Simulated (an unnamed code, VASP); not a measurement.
**One calculation of Y2Be2Pb, two programs**

```xyz
5
Lattice="-2.1689 2.1689 4.9656 2.1689 -2.1689 4.9656 2.1689 2.1689 -4.9656" Properties=species:S:1:pos:R:3 pbc="T T T"
Y     0.0000    2.1689    2.4828
Y     2.1689    0.0000    2.4828
Be    0.0000    0.0000    3.7242
Be    0.0000    0.0000    6.2070
Pb    0.0000    0.0000    0.0000
```

Change from the starting cell: species swapped into the YbSi2Ru2 type (I4/mmm, No. 139).

Alike in both runs: task relaxation of cell and atoms; functional PBE; k mesh 6 × 6 × 6; occupations gaussian, width 0.1 eV; no spin polarisation.

```csv
,VASP,unnamed code
version,VASP 6.6.1,unnamed code
potentials or method,"VASP PAW PBE potentials, release 64 (Y_sv, Be, Pb_d), cutoff 600 eV","scalar-relativistic, plane waves, PAW"
valence electrons in the cell,40,40
```

|  | VASP | unnamed code | unnamed code less VASP |
| --- | --- | --- | --- |
| gap on the k mesh at the Fermi level, each at its own relaxed structure (eV) | none | none | - |
| relaxed volume (Å³/atom) | 22.94 | 22.95 | +0.017 |
| relaxed length of the cell vector where the two differ most in proportion (Å) | 6.301 | 6.299 | -0.0025 |

A gap of «none» marks a metal or a gap that the smearing closes.

Spin-orbit coupling is off throughout. Noted on VASP's run: the volume moved by over 15 %.

How long it took:

|  | VASP | unnamed code |
| --- | --- | --- |
| wall time | not given | 16 s |
| run on | 1 core | 1 thread |
| processor | Intel Xeon Platinum 8559C (Emerald Rapids) | Intel Xeon 6975P-C (Granite Rapids) |
| launch command | `mpirun -np 1 vasp_std > vasp.out` | `dft run input.yaml --threads 1 --pin off --max-ram 2560MiB --backend cpu --events-out ev --progress --plain --runs-dir out` |

Each run was timed once on a shared host, so it is rough. The unnamed code's time covers its whole relaxation, of 7 steps. The unnamed code was a development build. These times show the scale of the cost.
